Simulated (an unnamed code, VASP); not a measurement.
K in VASP and in the unnamed code

File INCAR:

```
PREC = Accurate ; ENCUT = 520
EDIFF = 1E-6 ; ISMEAR = 0
SIGMA = 0.15 ; LREAL = False
LASPH = True ; NELM = 60
ALGO = Fast ; ISIF = 2
LWAVE = False ; LCHARG = False
GGA = CA ; NBANDS = 16
```

File KPOINTS:

```
regular mesh
0
Gamma
  12 12 6
```

POSCAR

```
K
1.0
    2.4379623500     -4.1285626590      0.0000000000
    2.4379623500      4.1285626590      0.0000000000
    0.0000000000      0.0000000000      7.8117980100
K
2
Direct
    0.8206130200      0.1793869800      0.2500000000
    0.1793869800      0.8206130200      0.7500000000
```

Input for the unnamed code:

```yaml
crystal:
  lattice:
    - [2.43796235, -4.128562659, 0.0]
    - [2.43796235, 4.128562659, 0.0]
    - [0.0, 0.0, 7.81179801]
  atoms:
    - { symbol: K, position: [0.82061302, 0.17938698, 0.25] }
    - { symbol: K, position: [0.17938698, 0.82061302, 0.75] }
basis:
  ecutwfc: 420
kpoints:
  mp_grid: { grid: [12, 12, 6] }
hamiltonian:
  xc: lda
scf:
  occupations: { method: gaussian, width: 0.15 }
output:
  forces: true
  stress: true
  eigenvalues: true
```

Change from the starting cell: strain +0.0200 x Voigt [0, 1, 0, 0, 0, 0], atoms carried along.

Alike in both runs: task single point; functional LDA; k mesh 12 × 12 × 6; occupations gaussian, width 0.15 eV; no spin polarisation.

|  | VASP | unnamed code |
| --- | --- | --- |
| version | VASP 6.6.1 | unnamed code |
| potentials or method | VASP PAW LDA potentials, release 64 (K_sv) | scalar-relativistic, plane waves, PAW |
| plane-wave cutoff (eV) | 520 | 420 |
| valence electrons in the cell | 18 | 18 |

```csv
,VASP,unnamed code,unnamed code less VASP
gap on the k mesh at the Fermi level (eV),none,none,-
pressure (GPa),-0.6,-0.6,+0.02
rms of the force components (eV/Å),0.004,0.004,0.0000
```

LDA's correlation is that of Perdew and Zunger in VASP and of Perdew and Wang (1992) in the unnamed code. Atom by atom the forces differ by 0.000 eV/Å (rms over components). A gap of «none» marks a metal or a gap that the smearing closes.

Run times:

- unnamed code: 6.8 s of wall time on 1 thread (processor not recorded), started by `dft run input.yaml --threads 1 --pin off --max-ram 1228MiB --backend cpu --events-out ev --progress --plain --runs-dir out`.

Each run was timed once on a shared host, so it is rough. A time includes anything else that the run computed. The unnamed code was a development build.
